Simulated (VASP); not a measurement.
Write the native input for VASP 6.6.1 that does the following.

| Property | Result |
| --- | --- |
| Task | single point |
| Functional | PBE |
| Potentials or basis | VASP PAW PBE potentials, release 64 (O, H, Li_sv) |
| Cutoff | 650 eV |
| k mesh | 1 × 1 × 1 |
| Occupations | fermi-dirac, width 0.02 eV |
| Spin | no spin polarisation |
| Dipole correction | no |
| Further INCAR settings | ALGO = Normal; EDIFF = 1e-06; NBANDS = 56 |

The structure of LiH17O9 lies in POSCAR:

```
LiH17O9
1.0
    6.7853200000      0.0000000000      0.0000000000
    0.0000000000      6.7853200000      0.0000000000
    0.0000000000      0.0000000000      6.7853200000
O H Li
9 17 1
Direct
    0.9638749536      0.5064462693      0.6578908585
    0.4716358256      0.4650038613      0.4182411441
    0.2109112024      1.0293250724      0.5230261800
    0.4500745728      0.8188265255      0.8497020037
    0.6967983824      0.2222150171      0.6702263121
    0.0453921112      0.1528446706      0.9111434685
    0.6970636610      0.8614479494      0.4590793065
    0.0523777803      0.6166105652      0.0456279144
    1.0509305383      0.2887262502      0.2681229478
    0.9362565067      0.6113934199      0.5713953063
    1.0300766950      0.5611673436      0.7837360655
    0.5098212022      0.3715815908      0.5266516539
    0.3406324241      0.4277911727      0.3656422984
    0.1188890133      0.9336184587      0.5686246190
    0.1891141464      1.0646365978      0.3858771583
    0.5865751357      0.7896753580      0.8892579864
    0.4669344998      0.8770993851      0.7210271586
    0.7818938532      0.3314213626      0.7122434904
    0.6580677109      0.1279821733      0.7715922020
    0.1789156591      0.1319318765      0.8736655014
    0.0714336244      0.1873898357      1.0607605831
    0.5963462298      0.7647096968      0.4378717584
    0.6917580895      1.0009844783      0.4185948489
    0.1369132185      0.7310782690      0.0904305176
    0.0451268326      0.5166300189      0.1568680622
    0.9048652090      0.2941791986      0.2888294141
    0.0936580736      0.2770392553      0.5563628539
```

One way to write it, as run:

INCAR

```
PREC = Accurate
ENCUT = 650
EDIFF = 1E-6
ISMEAR = -1
SIGMA = 0.02
LREAL = False
LASPH = True
NELM = 120
ALGO = Normal
ISIF = 2
LWAVE = False
LCHARG = False
GGA = PE
NBANDS = 56
GGA_COMPAT = False
```

KPOINTS

```
Automatic mesh
0
Gamma
  1 1 1
```

Potentials or basis: VASP PAW PBE potentials, release 64 (O, H, Li_sv).

Launch:

```sh
$ cat potpaw_PBE.64/O/POTCAR potpaw_PBE.64/H/POTCAR potpaw_PBE.64/Li_sv/POTCAR > POTCAR
$ mpirun -np 1 vasp_gam > vasp.out
```

Results of the run:

The pressure is -0.7 GPa. The largest force is 2.631 eV/Å.

Caveat: the k points lie up to 0.93 Å⁻¹ apart, too coarse for converged energies, forces and pressures.

Run time: 54 s on 1 thread of Intel Xeon 8481C, with other jobs on the host, peak memory 0.41 GiB.
